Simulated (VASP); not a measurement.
# NaCl in VASP: single point with PBE

Aim: the single point of NaCl with PBE.

All numbers are computed with VASP 6.6.1; they aren't measurements. Logs are shortened: lines on timing, memory, paths and dates and some standing lists are left out, and cuts for length are marked.

## (1) The cell of the first run

The typed cell holds 4 atoms: a = 4.785 Å, b = 4.785 Å, c = 5.656 Å, α = 90.00°, β = 90.00°, γ = 120.00°.

## (2) Single point, PBE

File POSCAR:

```
NaCl
1.0
    4.7850375441      0.0000000000      0.0000000000
   -2.3925187720      4.1439640712      0.0000000000
    0.0000000000      0.0000000000      5.6564990594
Na Cl
2 2
Direct
    0.3333333333      0.6666666667      0.9375150045
    0.6666666667      0.3333333333      0.4375150045
    0.3333333333      0.6666666667      0.4374849955
    0.6666666667      0.3333333333      0.9374849955
```

File INCAR.step1:

```
SYSTEM = NaCl
  PREC = Accurate
  ENCUT = 520
  EDIFF = 1E-6
  ISMEAR = 0
  SIGMA = 0.02
  LREAL = .False.
  LASPH = .True.
  NELM = 100
  ALGO = Normal
  ISIF = 2
  LWAVE = .False.
  LCHARG = .True.
  GGA = PE
  NBANDS = 22
```

File KPOINTS.step1:

```
Automatic mesh
0
Gamma
  6 6 4
  0 0 0
```

File INCAR.step2:

```
SYSTEM = NaCl
  PREC = Accurate
  ENCUT = 520
  EDIFF = 1E-6
  ISMEAR = -5
  SIGMA = 0.02
  LREAL = .False.
  LASPH = .True.
  NELM = 100
  ALGO = Normal
  ISIF = 2
  LWAVE = .False.
  LCHARG = .False.
  GGA = PE
  LORBIT = 11
  NBANDS = 22
  NEDOS = 1001
  ICHARG = 11
```

File KPOINTS.step2:

```
Automatic mesh
0
Gamma
  9 9 6
  0 0 0
```

Potentials or basis: VASP PAW PBE potentials, release 64 (Na_pv, Cl).

The run is started by

```bash
cat potpaw_PBE.64/Na_pv/POTCAR potpaw_PBE.64/Cl/POTCAR > POTCAR
cp INCAR.step1 INCAR
cp KPOINTS.step1 KPOINTS
mpirun -np 1 vasp_std > vasp.out
cp INCAR.step2 INCAR
cp KPOINTS.step2 KPOINTS
mpirun -np 1 vasp_std > vasp.out
```

OUTCAR:

```text
SYSTEM = NaCl
   PREC = Accurate
   ENCUT = 520
   EDIFF = 1E-6
   ISMEAR = -5
   LREAL = .False.
   LASPH = .True.
   NELM = 100
   ISIF = 2
   GGA = PE
   LORBIT = 11
   ICHARG = 11

 ion  position               nearest neighbor table
   1  0.333  0.667  0.938-
   2  0.667  0.333  0.438-
   3  0.333  0.667  0.437-
   4  0.667  0.333  0.937-

  LATTYP: Found a hexagonal cell.
 ALAT       =     4.7850375441
 C/A-ratio  =     1.1821221897

  Lattice vectors:

 A1 = (   4.7850375441,   0.0000000000,   0.0000000000)
 A2 = (  -2.3925187720,   4.1439640712,   0.0000000000)
 A3 = (   0.0000000000,   0.0000000000,   5.6564990594)

Analysis of symmetry for initial positions (statically):
=====================================================================
 Subroutine PRICEL returns:
 Original cell was already a primitive cell.

 Routine SETGRP: Setting up the symmetry group for a
 hexagonal supercell.

 Subroutine GETGRP returns: Found 12 space group operations
 (whereof  6 operations were pure point group operations)
 out of a pool of 24 trial point group operations.

The static configuration has the point symmetry C_3v.
 The point group associated with its full space group is C_6v.

Analysis of symmetry for dynamics (positions and initial velocities):
=====================================================================
 Subroutine PRICEL returns:
 Original cell was already a primitive cell.

 Routine SETGRP: Setting up the symmetry group for a
 hexagonal supercell.

 Subroutine GETGRP returns: Found 12 space group operations
 (whereof  6 operations were pure point group operations)
 out of a pool of 24 trial point group operations.

The dynamic configuration has the point symmetry C_3v.
 The point group associated with its full space group is C_6v.

 Subroutine INISYM returns: Found 12 space group operations
 (whereof  6 operations are pure point group operations),
 and found     1 'primitive' translations

----------------------------------------------------------------------------------------

                                     Primitive cell

  volume of cell :     112.1629

  direct lattice vectors                    reciprocal lattice vectors
     4.785037544  0.000000000  0.000000000     0.208984776  0.120657417  0.000000000
    -2.392518772  4.143964071  0.000000000     0.000000000  0.241314834  0.000000000
     0.000000000  0.000000000  5.656499059     0.000000000  0.000000000  0.176787796
[... 93 lines left out ...]
   NSW    =      0    number of steps for IOM
   IBRION =     -1    ionic relax: 0-MD 1-quasi-New 2-CG
   NFREE  =      0    steps in history (QN), initial steepest desc. (CG)
   ISIF   =      2    stress and relaxation
   ISYM   =      2    0-nonsym 1-usesym 2-fastsym
   POTIM  = 0.5000    time-step for ionic-motion
   TEBEG  =    0.0;   TEEND  =   0.0 temperature during run
   PSTRESS=    0.0 pullay stress
   NELECT =      28.0000    total number of electrons
   NUPDOWN=      -1.0000    fix difference up-down
   EMIN   =  10.00;   EMAX   =-10.00  energy-range for DOS
   EFERMI =   0.00;   METHOD = LEGACY
   ISMEAR =    -5;   SIGMA  =   0.02  broadening in eV -4-tet -1-fermi 0-gaus
   EFERMI_NEDOS =   21; number of points for ismear=-14 and -15
   IALGO  =     38    algorithm
   IMIX   =      4    mixing-type and parameters
     AMIX     =   0.40;   BMIX     =  1.00
     AMIX_MAG =   1.60;   BMIX_MAG =  1.00
  volume/ion in A,a.u.               =      28.04       189.23
  Fermi-wavevector in a.u.,A,eV,Ry     =   1.030808  1.947945 14.457079  1.062565
  Thomas-Fermi vector in A             =   2.164925
   LORBIT       =     11    0 simple, 1 ext, 2 COOP (PROOUT), +10 PAW based schemes
   GGA     = PE    functional components
   LHFCALC =     F    Hartree Fock is set to
   AEXX    =    0.0000 exact exchange contribution
   IVDW    =     0    specifies the selected vdW correction
   LEPSILON=     F    determine dielectric tensor
   LRPA    =     F    only Hartree local field effects (RPA)
 non-spin polarized calculation
 Fermi weights with tetrahedron method with Bloechl corrections
  energy-cutoff  :      520.00
  volume of cell :      112.16
 maximum number of plane-waves:      3039
 NGX is ok and might be reduce to    36

 number of electron      28.0000006 magnetization

 Free energy of the ion-electron system (eV)
  ---------------------------------------------------
  ext. energy  EPLUGINS =         0.00000000
  ---------------------------------------------------
  free energy    TOTEN  =       -13.43150930 eV

  energy without entropy =      -13.43150930  energy(sigma->0) =      -13.43150930

 E-fermi :  -1.8673     XC(G=0):  -7.0557

 val. band max:       -1.8832261633   @ k =   0.0000   0.0000   0.0000
 cond. band min:       2.8551171025   @ k =   0.0000   0.0000   0.0000
 fundamental gap:      4.7383432659
 Fermi energy:        -1.8673213860

 k-point     1 :       0.0000    0.0000    0.0000
  band No.  band energies     occupation
      1     -22.8284      2.00000
      2     -22.8284      2.00000
      3     -22.8265      2.00000
      4     -22.8218      2.00000
      5     -22.8218      2.00000
      6     -22.8096      2.00000
[... 589 lines left out ...]
     21       9.2625      0.00000
     22       9.8149      0.00000

 [... further k-points ...]
[... 5 lines left out ...]
  --------------------------------------------------------------------------------------
  -------------------------------------------------------------------------------------
  Total       -0.0356901     -0.0356901     -0.0244639     -0.0000000      0.0000000      0.0000000
  in kB       -0.5098116     -0.5098116     -0.3494522     -0.0000000      0.0000000      0.0000000
  external PRESSURE =      -0.4563585 kB  Pullay stress =       0.0000000 kB

 VOLUME and BASIS-vectors are now :
 -----------------------------------------------------------------------------
  energy-cutoff  :      520.00
  volume of cell :      112.16
      direct lattice vectors                 reciprocal lattice vectors
     4.785037544  0.000000000  0.000000000     0.208984776  0.120657417  0.000000000
    -2.392518772  4.143964071  0.000000000     0.000000000  0.241314834  0.000000000
     0.000000000  0.000000000  5.656499059     0.000000000  0.000000000  0.176787796

 POSITION                                       TOTAL-FORCE (eV/Angst)
 -----------------------------------------------------------------------------------
     -0.00000      2.76264      5.30305         0.000000     -0.000000     -0.000479
      2.39252      1.38132      2.47480        -0.000000      0.000000     -0.000479
     -0.00000      2.76264      2.47463         0.000000     -0.000000      0.000479
      2.39252      1.38132      5.30288        -0.000000      0.000000      0.000479
 -----------------------------------------------------------------------------------
    total drift:                               -0.000000      0.000000     -0.000497

  FREE ENERGIE OF THE ION-ELECTRON SYSTEM (eV)
  ---------------------------------------------------
  free  energy   TOTEN  =       -13.4315093048 eV

  energy  without entropy=      -13.4315093048  energy(sigma->0) =      -13.43150930

 total charge

# of ion       s       p       d       tot
------------------------------------------
    1        0.043   5.977   0.000   6.020
    2        0.043   5.977   0.000   6.020
    3        1.587   3.580   0.000   5.167
    4        1.587   3.580   0.000   5.167
--------------------------------------------------
tot          3.260  19.114   0.000  22.374
```

OUTCAR.step1:

```text
SYSTEM = NaCl
   PREC = Accurate
   ENCUT = 520
   EDIFF = 1E-6
   ISMEAR = 0
   LREAL = .False.
   LASPH = .True.
   NELM = 100
[... 750 lines left out ...]
      2.39252      1.38132      2.47480        -0.000000     -0.000000     -0.000481
     -0.00000      2.76264      2.47463        -0.000000     -0.000000      0.000481
      2.39252      1.38132      5.30288        -0.000000     -0.000000      0.000481
 -----------------------------------------------------------------------------------
    total drift:                               -0.000000      0.000000     -0.000516

  FREE ENERGIE OF THE ION-ELECTRON SYSTEM (eV)
  ---------------------------------------------------
  free  energy   TOTEN  =       -13.4315069057 eV

  energy  without entropy=      -13.4315069057  energy(sigma->0) =      -13.43150691
```

Run time: 35 s. Hardware: 1 thread of Intel Xeon 6975P-C (Granite Rapids), shared host; peak memory 0.25 GiB.

Results:

* Valence electrons inside the program's atomic spheres: Na 6.02; Cl 5.17
